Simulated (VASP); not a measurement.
# Ba7Ti8O24 (a cell with a defect): single point with PBE+D3(BJ)

System: Ba7Ti8O24 (a cell with a defect).

```
Ba Ti O
1.0
     8.07084    0.00000    0.00000
     0.00000    8.07084    0.00000
     0.00000    0.00000    8.07084
Ba Ti O
7 8 24
Direct
  0.00350 0.00101 0.99392
  0.44685 0.00875 0.49427
  0.99112 0.50502 0.99965
  0.00315 0.50966 0.49993
  0.50459 0.00546 0.99674
  0.51577 0.50074 0.99968
  0.50575 0.50163 0.49619
  0.25124 0.26577 0.23509
  0.25368 0.26909 0.74352
  0.25582 0.75716 0.23347
  0.25739 0.75713 0.74325
  0.77013 0.24695 0.27065
  0.76740 0.25241 0.74921
  0.76356 0.77174 0.25047
  0.75999 0.77099 0.72955
  0.24137 0.25274 0.00491
  0.99687 0.24543 0.25269
  0.24558 0.98740 0.23314
  0.24429 0.26937 0.51152
  0.99597 0.25059 0.75397
  0.25101 0.98661 0.76510
  0.24772 0.73643 0.00459
  0.99218 0.74483 0.24879
  0.24181 0.49549 0.24725
  0.25212 0.73561 0.51241
  0.98938 0.74348 0.75668
  0.24586 0.49731 0.76497
  0.75036 0.24280 0.99136
  0.48220 0.24562 0.25226
  0.74277 0.99803 0.24634
  0.74401 0.24566 0.49959
  0.48646 0.24846 0.75217
  0.74301 0.99576 0.74990
  0.74635 0.74984 0.01144
  0.49019 0.74539 0.25207
  0.74904 0.48198 0.25290
  0.74329 0.74558 0.50045
  0.49662 0.74422 0.75473
  0.74792 0.48734 0.74568
```

```yaml
Program: VASP 6.6.1
Task: single point
Functional: PBE
Dispersion: D3(BJ)
Potentials_or_basis: VASP PAW PBE potentials, release 64 (Ba_sv, Ti_sv, O)
Cutoff: 520 eV
k_mesh: 2 × 2 × 2
Occupations: gaussian, width 0.05 eV
Spin: no spin polarisation
Dipole_correction: no
Further_INCAR_settings: LREAL = Auto; ALGO = Normal; EDIFF = 1e-06; NBANDS = 180
```

```
Pressure                   : 0.0 GPa
Largest force              : 1.601 eV/Å
Band gap on the k mesh     : zero (bands 155 and 156 overlap by 0.38 eV)
Dispersion energy per atom : -0.239 eV
```

Forces on the atoms (eV/Å):
```
Ba  -0.043  0.022  0.050
Ba   1.591 -0.140  0.113
Ba   0.070 -0.058  0.023
Ba  -0.041 -0.079 -0.014
Ba  -0.086 -0.045  0.008
Ba  -0.220  0.003 -0.004
Ba  -0.095  0.011  0.032
Ti  -0.038 -0.213  0.235
Ti  -0.106 -0.249 -0.080
Ti  -0.134  0.104  0.248
Ti  -0.200  0.109 -0.084
Ti  -0.136  0.003 -0.097
Ti  -0.107  0.006  0.006
Ti  -0.080 -0.111 -0.001
Ti  -0.052 -0.105  0.070
O    0.015 -0.048 -0.014
O   -0.045  0.050 -0.058
O   -0.007  0.165  0.351
O   -0.002 -0.389 -0.173
O    0.002  0.013 -0.017
O   -0.034  0.177 -0.187
O   -0.045  0.147 -0.002
O    0.035  0.021  0.001
O    0.019 -0.004  0.065
O   -0.038  0.173 -0.170
O    0.097  0.032 -0.029
O   -0.025 -0.013 -0.173
O   -0.053  0.010  0.035
O    0.119  0.025 -0.033
O   -0.063  0.020  0.071
O   -0.080 -0.045  0.028
O    0.035 -0.029 -0.041
O   -0.051  0.045 -0.055
O   -0.024  0.013 -0.065
O    0.008  0.057  0.037
O   -0.044  0.123 -0.003
O   -0.044  0.057 -0.007
O   -0.064  0.065 -0.064
O   -0.034  0.079 -0.002
```

Stress tensor (GPa, compression positive):
```
-0.56  0.29 -0.10
 0.29  0.74 -0.07
-0.10 -0.07 -0.20
```

Levels at points of the mesh, in eV from the Fermi level:
```csv
k point,band 153,band 154,band 155,band 156,band 157,band 158
"(0.00, 0.00, 0.00)",0.03,0.03,0.04,0.06,2.57,2.65
"(0.50, 0.00, 0.00)",-0.37,-0.32,0.00,0.03,2.65,2.70
"(0.00, 0.50, 0.00)",-0.36,-0.32,0.02,0.04,2.64,2.66
"(0.00, 0.00, 0.50)",-0.35,-0.31,0.00,0.02,2.71,2.77
"(0.50, 0.50, 0.00)",-0.36,-0.34,-0.28,-0.25,3.04,3.11
"(0.00, 0.50, 0.50)",-0.37,-0.37,-0.35,-0.28,3.08,3.08
"(0.50, 0.00, 0.50)",-0.37,-0.35,-0.29,-0.26,2.97,3.07
"(0.50, 0.50, 0.50)",-0.42,-0.40,-0.36,-0.34,3.20,3.28
```

Run time: 7.8 min on 4 MPI ranks on AMD EPYC 7R43 64-Core Processor (Zen 3) (shared host), peak memory 0.45 GiB a rank.

Caveat: the k points lie up to 0.39 Å⁻¹ apart; spin-orbit coupling is left out, which moves the levels of the heavy elements; semilocal functionals often make such compounds metallic where correlation or magnetic order opens a gap, which also shifts bond lengths.
